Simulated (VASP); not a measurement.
Here is a VASP 6.6.1 calculation.

Contents of INCAR:

```
  PREC = Accurate
  ENCUT = 500
  EDIFF = 1E-6
  ISMEAR = 0
  SIGMA = 0.05
  LREAL = False
  LASPH = True
  NELM = 200
  ALGO = Normal
  ISIF = 2
  LWAVE = False
  LCHARG = False
  ISPIN = 2
  MAGMOM = 0.05 0
  LORBIT = 11
  LMAXMIX = 6
  GGA = PS
  NBANDS = 20
  GGA_COMPAT = False
```

Contents of KPOINTS:

```
regular mesh
0
Gamma
  10 10 10
```

The input POSCAR:

```
PaS
1.0
    0.0000000000      2.7213169195      2.7213169195
    2.7213169195      0.0000000000      2.7213169195
    2.7213169195      2.7213169195      0.0000000000
Pa S
1 1
Direct
    0.5000000000      0.5000000000      0.5000000000
    0.0000000000      0.0000000000      0.0000000000
```

Potentials or basis: VASP PAW PBE potentials, release 64 (Pa, S).

Run with:

```sh
$ cat potpaw_PBE.64/Pa/POTCAR potpaw_PBE.64/S/POTCAR > POTCAR
$ mpirun -np 1 vasp_std > vasp.out
```

(1) What does it give for the pressure?

(2) Estimate the net moment.

Answers

(1) -0.3 GPa.

(2) 0.00 μB per cell.

Caveat: the PAW data sets were made with another functional, which shifts forces and pressure a little.

The PBEsol single point behind this (2 atoms in its input) took 2.1 min of wall time on one MPI rank of Intel Xeon 8259CL. The host was shared with other jobs.
